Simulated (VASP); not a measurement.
The system is TmI4.

```
Tm I
1.0
    -3.55664    3.55664    3.90165
     3.55664   -3.55664    3.90165
     3.55664    3.55664   -3.90165
Tm I
1 4
Direct
  0.50000 0.50000 0.00000
  0.21618 0.13401 0.35019
  0.78382 0.86599 0.64981
  0.13401 0.78382 0.91783
  0.86599 0.21618 0.08217
```

The cell was generated, and may not be a known phase.

```yaml
Program: VASP 6.6.1
Task: relaxation of cell and atoms
Functional: PBE
Potentials_or_basis: VASP PAW PBE potentials, release 64 (Tm_3, I), 4f in core
Cutoff: 500 eV
k_mesh: 3 × 3 × 3
Occupations: gaussian, width 0.2 eV
Spin: no spin polarisation
```

At the start: pressure 16.6 GPa; volume 39.48 Å³/atom.

Task: How do energy, volume and symmetry change on relaxing?

Result: Over 18 steps the energy falls by 1964.1 meV/atom and the volume is 55.17 Å³/atom (+39.7 %); space group I4/m (No. 87, to 0.1 Å) before and after.

Step by step:
```
step  energy change (eV)  largest force (eV/Å)  pressure (GPa)  volume (Å³)
   1              0.0000                9.8573           16.56       197.42
   2             -5.9429                1.2859           -4.13       331.06
   3             -7.2473                1.5018           -3.33       262.70
   4             -7.2669                1.5668           -3.16       259.73
   5             -7.2740                1.8087           -2.55       251.42
   6             -8.2496                1.8085           -1.36       229.62
   7             -8.6596                0.5876            7.17       187.12
   8             -8.8863                1.4495            1.63       206.69
   9             -8.9366                1.2290            2.86       200.96
  10             -9.4505                0.2734            2.52       210.75
  11             -9.5077                0.5105            2.91       216.39
  12             -9.6568                0.4926           -0.98       251.98
  13             -9.7060                0.2156            0.08       238.88
  14             -9.7419                0.1598            0.09       244.01
  15             -9.8031                0.0817            0.26       259.47
  16             -9.8102                0.1659            0.40       266.62
  17             -9.8145                0.1369           -0.39       283.23
  18             -9.8203                0.0431           -0.07       275.86
```

Final structure:
```yaml
crystal:
  lattice:
    - [-3.93096, 3.93096, 4.46307]
    - [3.93096, -3.93096, 4.46307]
    - [3.93096, 3.93096, -4.46307]
  atoms:
    - { symbol: Tm, position: [0.50000, 0.50000, 0.00000] }
    - { symbol: I, position: [0.30123, 0.19241, 0.49364] }
    - { symbol: I, position: [0.69877, 0.80759, 0.50636] }
    - { symbol: I, position: [0.19241, 0.69877, 0.89118] }
    - { symbol: I, position: [0.80759, 0.30123, 0.10882] }
```

Caveat: the k points lie up to 0.35 Å⁻¹ apart in the final cell, too coarse for converged energies and pressures of a metal; the volume moved by over 15 % at a fixed basis, so the end points are rough; an odd number of electrons without spin polarisation forces a metal; a magnetic or distorted state may lie lower; the run has no spin polarisation; the relaxation stopped at a loose force limit of 0.08 eV/Å, so its end isn't a converged minimum.

Timing: the PBE cell relaxation behind this (5 atoms in its input) took 6.2 min (wall time) on one MPI rank of Intel Xeon 6975P-C (Granite Rapids). The command was `mpirun -np 1 vasp_std > vasp.out`. The host was shared with other jobs, which can slow a run.
